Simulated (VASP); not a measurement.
A run of VASP 6.6.1 is set up as follows.

File INCAR:

```
SYSTEM = TiO2
ALGO = Normal ; EDIFF = 1E-8
ENCUT = 520 ; GGA = PE
ISIF = 2 ; ISMEAR = -1
LASPH = .TRUE. ; LCHARG = .FALSE.
LEFG = .TRUE. ; LREAL = .FALSE.
LWAVE = .FALSE. ; NBANDS = 33
NELM = 60 ; PREC = Accurate
SIGMA = 0.05
```

File KPOINTS:

```
k-points
0
G
  7 7 10
  0 0 0
```

The input POSCAR:

```
TiO2
1.0
    4.6544543012      0.0000000000      0.0000000000
    0.0000000000      4.6544543012      0.0000000000
    0.0000000000      0.0000000000      2.9979386759
Ti O
2 4
Direct
    0.0000000000      0.0000000000      0.0000000000
    0.5000000000      0.5000000000      0.5000000000
    0.3060000000      0.3060000000      0.0000000000
    0.1940000000      0.8060000000      0.5000000000
    0.6940000000      0.6940000000      0.0000000000
    0.8060000000      0.1940000000      0.5000000000
```

Potentials or basis: VASP PAW PBE potentials, release 64 (Ti_sv, O).

The run is started by

```sh
$ cat potpaw_PBE.64/Ti_sv/POTCAR potpaw_PBE.64/O/POTCAR > POTCAR
$ mpirun -np 1 vasp_std > vasp.out
```

(1) What does it give for the largest force?

(2) What does it give for the band gap on the k mesh?

(3) What does it give for the pressure?

Results:

(1) 0.055 eV/Å.

(2) 1.81 eV.

(3) -3.0 GPa.

Caveat: without QUAD_EFG the Cq values of the log hold for a quadrupole moment of 1 mb, not for the nuclei.

Cost: the VASP run behind this (6 atoms in its input) took 2.9 min of wall time on one MPI rank of virtual AMD Turin. The host was shared with other jobs.
